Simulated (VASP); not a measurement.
# Te2Pt in VASP: notebook

Runs on Te2Pt. Level: PBE+D3(BJ). Tasks: single point.

Program: VASP 6.6.1. These are calculated values, not measurements. Logs are shortened: lines on timing, memory, paths and dates and some standing lists are left out, and cuts for length are marked.

## Step 1: The cell of the first run

The cell holds a slab with vacuum, 3 atoms: a = 4.133 Å, b = 4.133 Å, c = 31.438 Å, α = 90.00°, β = 90.00°, γ = 120.00°.

## Step 2: Single point, PBE+D3(BJ)

INCAR

```
  PREC = Accurate
  ENCUT = 400
  EDIFF = 1E-6
  ISMEAR = 0
  SIGMA = 0.02
  LREAL = False
  LASPH = True
  NELM = 120
  ALGO = Normal
  ISIF = 2
  LWAVE = False
  LCHARG = False
  LDIPOL = True
  IDIPOL = 3
  DIPOL = 0.5 0.5 0.500
  GGA = PE
  IVDW = 12
  NBANDS = 18
  GGA_COMPAT = False
  NELMDL = -8
```

KPOINTS

```
regular mesh
0
Gamma
  9 9 1
```

POSCAR

```
Te2Pt
1.0
    4.1330000000      0.0000000000      0.0000000000
   -2.0665000000      3.5792829938      0.0000000000
    0.0000000000      0.0000000000     31.4383923286
Te Pt
2 1
Direct
    0.6666666667      0.3333333333      0.4544187888
    0.3333333333      0.6666666667      0.5455812112
    0.0000000000      0.0000000000      0.5000000000
```

Potentials or basis: VASP PAW PBE potentials, release 64 (Te, Pt).

Run with:

```
$ cat potpaw_PBE.64/Te/POTCAR potpaw_PBE.64/Pt/POTCAR > POTCAR
$ mpirun -np 1 vasp_std > vasp.out
```

OUTCAR:

```text
PREC = Accurate
   ENCUT = 400
   EDIFF = 1E-6
   ISMEAR = 0
   LREAL = False
   LASPH = True
   NELM = 120
   ISIF = 2
   GGA = PE
   IVDW = 12
   NELMDL = -8
 IVDW          = 12

 ion  position               nearest neighbor table
   1  0.667  0.333  0.454-   3 2.78   3 2.78   3 2.78
   2  0.333  0.667  0.546-   3 2.78   3 2.78   3 2.78
   3  0.000  0.000  0.500-   1 2.78   2 2.78   2 2.78   1 2.78   1 2.78   2 2.78

  LATTYP: Found a hexagonal cell.
 ALAT       =     4.1330000000
 C/A-ratio  =     7.6066761018

  Lattice vectors:

 A1 = (   4.1330000000,   0.0000000000,   0.0000000000)
 A2 = (  -2.0665000000,   3.5792829938,   0.0000000000)
 A3 = (   0.0000000000,   0.0000000000,  31.4383923286)

Analysis of symmetry for initial positions (statically):
=====================================================================
 Subroutine PRICEL returns:
 Original cell was already a primitive cell.

 Routine SETGRP: Setting up the symmetry group for a
 hexagonal supercell.

 Subroutine GETGRP returns: Found 12 space group operations
 (whereof 12 operations were pure point group operations)
 out of a pool of 24 trial point group operations.

The static configuration has the point symmetry D_3d.

Analysis of symmetry for dynamics (positions and initial velocities):
=====================================================================
 Subroutine PRICEL returns:
 Original cell was already a primitive cell.

 Routine SETGRP: Setting up the symmetry group for a
 hexagonal supercell.

 Subroutine GETGRP returns: Found 12 space group operations
 (whereof 12 operations were pure point group operations)
 out of a pool of 24 trial point group operations.

The dynamic configuration has the point symmetry D_3d.

 Subroutine INISYM returns: Found 12 space group operations
 (whereof 12 operations are pure point group operations),
 and found     1 'primitive' translations

----------------------------------------------------------------------------------------

                                     Primitive cell

  volume of cell :     465.0737

  direct lattice vectors                    reciprocal lattice vectors
     4.133000000  0.000000000  0.000000000     0.241954996  0.139692782  0.000000000
    -2.066500000  3.579282994  0.000000000     0.000000000  0.279385565  0.000000000
     0.000000000  0.000000000 31.438392329     0.000000000  0.000000000  0.031808242

  length of vectors
     4.133000000  4.133000000 31.438392329     0.279385565  0.279385565  0.031808242

  position of ions in fractional coordinates (direct lattice)
     0.666666667  0.333333333  0.454418789
     0.333333333  0.666666667  0.545581211
     0.000000000  0.000000000  0.500000000

  ion indices of the primitive-cell ions
   primitive index   ion index
                 1           1
                 2           2
                 3           3

----------------------------------------------------------------------------------------

 KPOINTS: regular mesh

Automatic generation of k-mesh.
 Grid dimensions read from file:
 generate k-points for:    9    9    1

 Generating k-lattice:

  Cartesian coordinates                     Fractional coordinates (reciprocal lattice)
     0.026883888  0.015521420  0.000000000     0.111111111  0.000000000  0.000000000
     0.000000000  0.031042841  0.000000000     0.000000000  0.111111111  0.000000000
     0.000000000  0.000000000  0.031808242     0.000000000  0.000000000  1.000000000

  Length of vectors
     0.031042841  0.031042841  0.031808242

  Shift w.r.t. Gamma in fractional coordinates (k-lattice)
     0.000000000  0.000000000  0.000000000

 Subroutine IBZKPT returns following result:
 ===========================================

 Found     12 irreducible k-points:

 Following reciprocal coordinates:
            Coordinates               Weight
  0.000000  0.000000  0.000000      1.000000
  0.111111 -0.000000  0.000000      6.000000
  0.222222 -0.000000  0.000000      6.000000
  0.333333 -0.000000  0.000000      6.000000
  0.444444 -0.000000  0.000000      6.000000
  0.111111  0.111111  0.000000      6.000000
  0.222222  0.111111  0.000000     12.000000
  0.333333  0.111111  0.000000     12.000000
  0.444444  0.111111  0.000000      6.000000
  0.222222  0.222222  0.000000      6.000000
  0.333333  0.222222  0.000000     12.000000
  0.333333  0.333333  0.000000      2.000000
   k-points           NKPTS =     12   k-points in BZ     NKDIM =     12   number of bands    NBANDS=     18
   number of dos      NEDOS =    301   number of ions     NIONS =      3
   total plane-waves  NPLWV = 164640
   dimension x,y,z NGX =    28 NGY =   28 NGZ =  210
   dimension x,y,z NGXF=    56 NGYF=   56 NGZF=  420
   ions per type =               2   1
   NGX,Y,Z   is equivalent  to a cutoff of  11.26, 11.26, 11.10 a.u.
   NGXF,Y,Z  is equivalent  to a cutoff of  22.53, 22.53, 22.21 a.u.
 SYSTEM =  unknown system
   PREC   = accura    normal or accurate (medium, high low for compatibility)
   ISTART =      0    job   : 0-new  1-cont  2-samecut
   ICHARG =      2    charge: 1-file 2-atom 10-const
   ISPIN  =      1    spin polarized calculation?
   LNONCOLLINEAR =      F non collinear calculations
   LSORBIT =      F    spin-orbit coupling
   LASPH  =      T    aspherical Exc in radial PAW
   ENCUT  =  400.0 eV  29.40 Ry    5.42 a.u.   6.74  6.74 51.27*2*pi/ulx,y,z
   NELM   =    120;   NELMIN=  2; NELMDL= -8     # of ELM steps
   EDIFF  = 0.1E-05   stopping-criterion for ELM
   LREAL  =      F    real-space projection
   EDIFFG = 0.1E-04   stopping-criterion for IOM
   NSW    =      0    number of steps for IOM
   IBRION =     -1    ionic relax: 0-MD 1-quasi-New 2-CG
   NFREE  =      0    steps in history (QN), initial steepest desc. (CG)
   ISIF   =      2    stress and relaxation
   ISYM   =      2    0-nonsym 1-usesym 2-fastsym
   POTIM  = 0.5000    time-step for ionic-motion
   TEBEG  =    0.0;   TEEND  =   0.0 temperature during run
   PSTRESS=    0.0 pullay stress
   NELECT =      22.0000    total number of electrons
   NUPDOWN=      -1.0000    fix difference up-down
   EMIN   =  10.00;   EMAX   =-10.00  energy-range for DOS
   EFERMI =   0.00;   METHOD = LEGACY
   ISMEAR =     0;   SIGMA  =   0.02  broadening in eV -4-tet -1-fermi 0-gaus
   EFERMI_NEDOS =   21; number of points for ismear=-14 and -15
   IALGO  =     38    algorithm
   IMIX   =      4    mixing-type and parameters
     AMIX     =   0.40;   BMIX     =  1.00
     AMIX_MAG =   1.60;   BMIX_MAG =  1.00
  volume/ion in A,a.u.               =     155.02      1046.16
  Fermi-wavevector in a.u.,A,eV,Ry     =   0.592073  1.118855  4.769526  0.350550
  Thomas-Fermi vector in A             =   1.640746
   LORBIT       =      0    0 simple, 1 ext, 2 COOP (PROOUT), +10 PAW based schemes
   GGA     = PE    functional components
   LHFCALC =     F    Hartree Fock is set to
   AEXX    =    0.0000 exact exchange contribution
   IVDW    =    12    specifies the selected vdW correction
   LEPSILON=     F    determine dielectric tensor
   LRPA    =     F    only Hartree local field effects (RPA)
 non-spin polarized calculation
 Gauss-broadening in eV      SIGMA  =   0.02
  energy-cutoff  :      400.00
  volume of cell :      465.07
 maximum number of plane-waves:      8479
 NGX is ok and might be reduce to    28

 number of electron      21.9999998 magnetization

 dipolmoment           0.000000      0.000000     -0.000000 electrons x Angstroem

 Free energy of the ion-electron system (eV)
  ---------------------------------------------------
  ext. energy  EPLUGINS =         0.00000000
  ---------------------------------------------------
  free energy    TOTEN  =       -13.33942195 eV

  energy without entropy =      -13.33942195  energy(sigma->0) =      -13.33942195

 E-fermi :  -2.7256     XC(G=0):  -2.2057

 val. band max:       -2.8379665738   @ k =   0.0000   0.0000   0.0000
 cond. band min:      -2.1352031308   @ k =   0.2222  -0.0000   0.0000
 fundamental gap:      0.7027634430
 Fermi energy:        -2.7255538816

 k-point     1 :       0.0000    0.0000    0.0000
  band No.  band energies     occupation
      1     -15.0066      2.00000
      2     -13.4005      2.00000
      3      -7.3665      2.00000
      4      -7.2921      2.00000
      5      -7.2921      2.00000
      6      -5.6937      2.00000
[... 10 lines left out ...]
     17       1.9920      0.00000
     18       2.2930      0.00000

 k-point     2 :       0.1111   -0.0000    0.0000
  band No.  band energies     occupation
      1     -14.8949      2.00000
      2     -13.3938      2.00000
      3      -7.3216      2.00000
      4      -7.2655      2.00000
      5      -7.2372      2.00000
      6      -5.8052      2.00000
[... 10 lines left out ...]
     17       2.1886      0.00000
     18       2.3846      0.00000

 k-point     3 :       0.2222   -0.0000    0.0000
  band No.  band energies     occupation
      1     -14.5815      2.00000
      2     -13.3833      2.00000
      3      -7.3528      2.00000
      4      -7.1051      2.00000
      5      -7.0393      2.00000
      6      -6.2622      2.00000
[... 10 lines left out ...]
     17       2.6524      0.00000
     18       2.8879      0.00000

 k-point     4 :       0.3333   -0.0000    0.0000
  band No.  band energies     occupation
      1     -14.1432      2.00000
      2     -13.3956      2.00000
      3      -7.6655      2.00000
      4      -6.9923      2.00000
      5      -6.9903      2.00000
      6      -6.3513      2.00000
[... 10 lines left out ...]
     17       3.0379      0.00000
     18       3.4086      0.00000

 k-point     5 :       0.4444   -0.0000    0.0000
  band No.  band energies     occupation
      1     -13.7281      2.00000
      2     -13.4813      2.00000
      3      -8.2458      2.00000
      4      -6.9591      2.00000
      5      -6.6374      2.00000
      6      -6.2237      2.00000
[... 10 lines left out ...]
     17       3.5688      0.00000
     18       4.1165      0.00000

 k-point     6 :       0.1111    0.1111    0.0000
  band No.  band energies     occupation
      1     -14.6820      2.00000
      2     -13.3849      2.00000
      3      -7.3290      2.00000
      4      -7.1541      2.00000
      5      -7.1050      2.00000
      6      -5.9747      2.00000
[... 10 lines left out ...]
     17       2.5209      0.00000
     18       2.7473      0.00000

 k-point     7 :       0.2222    0.1111    0.0000
  band No.  band energies     occupation
      1     -14.3040      2.00000
      2     -13.3827      2.00000
      3      -7.3474      2.00000
      4      -7.1482      2.00000
      5      -6.9433      2.00000
      6      -6.3583      2.00000
[... 10 lines left out ...]
     17       3.0969      0.00000
     18       3.2527      0.00000

 k-point     8 :       0.3333    0.1111    0.0000
  band No.  band energies     occupation
      1     -13.8739      2.00000
      2     -13.4183      2.00000
      3      -7.9270      2.00000
      4      -7.0686      2.00000
      5      -6.7584      2.00000
      6      -6.2141      2.00000
[... 10 lines left out ...]
     17       3.4456      0.00000
     18       3.9440      0.00000

 k-point     9 :       0.4444    0.1111    0.0000
  band No.  band energies     occupation
      1     -13.5586      2.00000
      2     -13.5545      2.00000
      3      -8.2488      2.00000
      4      -7.0393      2.00000
      5      -6.4577      2.00000
      6      -6.2479      2.00000
[... 10 lines left out ...]
     17       3.6759      0.00000
     18       3.8375      0.00000

 k-point    10 :       0.2222    0.2222    0.0000
  band No.  band energies     occupation
      1     -13.9303      2.00000
      2     -13.3941      2.00000
      3      -7.6036      2.00000
      4      -7.1557      2.00000
      5      -6.8641      2.00000
      6      -6.2831      2.00000
[... 10 lines left out ...]
     17       3.8078      0.00000
     18       3.8197      0.00000

 k-point    11 :       0.3333    0.2222    0.0000
  band No.  band energies     occupation
      1     -13.6067      2.00000
      2     -13.4424      2.00000
      3      -7.9637      2.00000
      4      -7.1330      2.00000
      5      -6.8181      2.00000
      6      -6.1883      2.00000
[... 10 lines left out ...]
     17       4.0931      0.00000
     18       4.3440      0.00000

 k-point    12 :       0.3333    0.3333    0.0000
  band No.  band energies     occupation
      1     -13.4722      2.00000
      2     -13.4722      2.00000
      3      -7.8582      2.00000
      4      -7.1619      2.00000
      5      -7.1619      2.00000
      6      -6.1095      2.00000
[... 10 lines left out ...]
     17       4.3484      0.00000
     18       4.4114      0.00000

------------------------ aborting loop because EDIFF is reached ----------------------------------------

 vacuum level on the upper side and lower side of the slab       (xc-potential included)        -0.015        -0.015

 Edisp (eV)   -0.95063

 E8    (eV) :    -0.4646

  FORCE on cell =-STRESS in cart. coord.  units (eV):
  Direction    XX          YY          ZZ          XY          YZ          ZX
  --------------------------------------------------------------------------------------
  -------------------------------------------------------------------------------------
  Total      -4.69931    -4.69931    -2.81912    -0.00000     0.00000     0.00000
  in kB     -16.18910   -16.18910    -9.71188    -0.00000     0.00000     0.00000
  external pressure =      -14.03 kB  Pullay stress =        0.00 kB

 VOLUME and BASIS-vectors are now :
 -----------------------------------------------------------------------------
  energy-cutoff  :      400.00
  volume of cell :      465.07
      direct lattice vectors                 reciprocal lattice vectors
     4.133000000  0.000000000  0.000000000     0.241954996  0.139692782  0.000000000
    -2.066500000  3.579282994  0.000000000     0.000000000  0.279385565  0.000000000
     0.000000000  0.000000000 31.438392329     0.000000000  0.000000000  0.031808242

 POSITION                                       TOTAL-FORCE (eV/Angst)
 -----------------------------------------------------------------------------------
      2.06650      1.19309     14.28620        -0.000000      0.000000      0.976739
     -0.00000      2.38619     17.15220        -0.000000     -0.000000     -0.976739
      0.00000      0.00000     15.71920         0.000000      0.000000      0.000000
 -----------------------------------------------------------------------------------
    total drift:                               -0.000000     -0.000000      0.000000

  FREE ENERGIE OF THE ION-ELECTRON SYSTEM (eV)
  ---------------------------------------------------
  free  energy   TOTEN  =       -14.2900479457 eV

  energy  without entropy=      -14.2900479457  energy(sigma->0) =      -14.29004795

 vacuum level on the upper side and lower side of the slab         2.022         2.022
```

It took 80 s on 1 thread of Intel Xeon (Emerald Rapids), shared host; peak memory 0.45 GiB.

Results:

```yaml
Free_energy: -14.2900 eV
Largest_force: 0.977 eV/Å
Band_gap_on_the_k_mesh: 0.70 eV (least direct gap 0.95 eV)
Dispersion_energy_per_atom: -0.317 eV
```

Forces on the atoms (eV/Å):
```
Te   0.000  0.000  0.977
Te   0.000  0.000 -0.977
Pt   0.000  0.000  0.000
```

Levels at points of the mesh, in eV from the valence-band top:
```
           k point  band 7  band 8  band 9  band 10  band 11  band 12  band 13  band 14  band 15  band 16
(0.00, 0.00, 0.00)   -2.86   -1.73   -0.53     0.00     0.00     2.08     2.08     3.67     4.24     4.61
```

Caveat: spin-orbit coupling is left out, which moves the levels of the heavy elements.

## Step 3: Single point, PBE+D3(BJ)

INCAR

```
SYSTEM = Te2Pt
PREC = Accurate
ENCUT = 400
EDIFF = 1E-6
ISMEAR = 0
SIGMA = 0.02
LREAL = .FALSE.
LASPH = .TRUE.
NELM = 120
ALGO = Normal
ISIF = 2
LWAVE = .FALSE.
LCHARG = .FALSE.
LDIPOL = .TRUE.
IDIPOL = 3
DIPOL = 0.5 0.5 0.500
GGA = PE
IVDW = 12
NBANDS = 18
GGA_COMPAT = .FALSE.
NELMDL = -8
```

KPOINTS

```
Automatic mesh
0
G
  9 9 1
  0 0 0
```

POSCAR

```
Te2Pt
1.0
    4.1330000000      0.0000000000      0.0000000000
   -2.0665000000      3.5792829938      0.0000000000
    0.0000000000      0.0000000000     31.4383923286
Te Pt
2 1
Direct
    0.6666666667      0.3333333333      0.4551980908
    0.3333333333      0.6666666667      0.5448019092
    0.0000000000      0.0000000000      0.5000000000
```

Potentials or basis: VASP PAW PBE potentials, release 64 (Te, Pt).

Run with:

```
$ cat potpaw_PBE.64/Te/POTCAR potpaw_PBE.64/Pt/POTCAR > POTCAR
$ mpirun -np 1 vasp_std > vasp.out
```

Wall time 2.6 min (1 thread of Intel Xeon (Emerald Rapids), shared host); peak memory 0.45 GiB.

Results (log left out):

```yaml
Free_energy: -14.3329 eV
Largest_force: 0.770 eV/Å
Band_gap_on_the_k_mesh: 0.74 eV (least direct gap 0.91 eV)
Dispersion_energy_per_atom: -0.318 eV
```

Forces in eV/Å, atoms in the order of the input:
```
Te   0.000  0.000  0.770
Te   0.000  0.000 -0.770
Pt   0.000  0.000  0.000
```

Levels at points of the mesh, in eV from the valence-band top:
```tsv
k point	band 8	band 9	band 10	band 11	band 12	band 13	band 14	band 15
(0.00, 0.00, 0.00)	-1.68	-0.48	0.00	0.00	2.14	2.14	3.72	4.22
```

Caveat: spin-orbit coupling is left out, which moves the levels of the heavy elements.

## Step 4: Single point, PBE+D3(BJ)

This run uses another cell than the first one.

INCAR

```
PREC = Accurate
ENCUT = 400
EDIFF = 1E-6
ISMEAR = 0
SIGMA = 0.02
LREAL = F
LASPH = T
NELM = 120
ALGO = Normal
ISIF = 2
LWAVE = F
LCHARG = T
LDIPOL = T
IDIPOL = 3
DIPOL = 0.5 0.5 0.500
GGA = PE
IVDW = 12
LELF = T
LVHAR = T
LVACPOTAV = T
NBANDS = 18
GGA_COMPAT = F
NELMDL = -8
```

KPOINTS

```
Automatic mesh
0
Gamma
  9 9 1
```

POSCAR

```
Te2Pt
1.0
    4.0800000000      0.0000000000      0.0000000000
   -2.0400000000      3.5333836474      0.0000000000
    0.0000000000      0.0000000000     31.4383923286
Te Pt
2 1
Direct
    0.6666666667      0.3333333333      0.4567566946
    0.3333333333      0.6666666667      0.5432433054
    0.0000000000      0.0000000000      0.5000000000
```

Run with:

```
$ cat potpaw_PBE.64/Te/POTCAR potpaw_PBE.64/Pt/POTCAR > POTCAR
$ mpirun -np 1 vasp_std > vasp.out
```

It took 4.1 min on 1 thread of Intel Xeon 8481C, shared host; peak memory 0.43 GiB.

Results (log left out):

```
Free energy                            : -14.4596 eV
Largest force                          : 0.074 eV/Å
Band gap on the k mesh                 : 0.81 eV (least direct gap 0.89 eV)
Dispersion energy per atom             : -0.330 eV
Ionisation potential of the upper face : 4.91 eV
```

Forces in eV/Å, atoms in the order of the input:
```
Te   0.000  0.000  0.074
Te   0.000  0.000 -0.074
Pt   0.000  0.000  0.000
```

Levels at points of the mesh, in eV from the valence-band top:
```tsv
k point	band 8	band 9	band 10	band 11	band 12	band 13	band 14	band 15
(0.00, 0.00, 0.00)	-1.68	-0.46	0.00	0.00	2.33	2.33	3.87	4.11
```

Caveat: spin-orbit coupling is left out, which moves the levels of the heavy elements.

## Step 5: The runs side by side

| cell | gap on the mesh (eV) | largest force (eV/Å) |
| --- | --- | --- |
| a = 4.133, b = 4.133, c = 31.438 Å, angles 90.0, 90.0, 120.0°, 3 atoms, atomic positions A | 0.70 | 0.98 |
| a = 4.133, b = 4.133, c = 31.438 Å, angles 90.0, 90.0, 120.0°, 3 atoms, atomic positions B | 0.74 | 0.77 |
| a = 4.080, b = 4.080, c = 31.438 Å, angles 90.0, 90.0, 120.0°, 3 atoms, atomic positions C | 0.81 | 0.07 |

Alike in all rows: task single point; level PBE+D3(BJ); potentials or basis VASP PAW PBE potentials, release 64 (Te, Pt); no spin polarisation; k mesh 9 × 9 × 1; cutoff (eV) 400; smearing gaussian 0.02 eV.

Caveats: spin-orbit coupling is left out, which moves the levels of the heavy elements.

Total energies depend on the potentials used, so only differences within one code and one set of settings carry meaning.
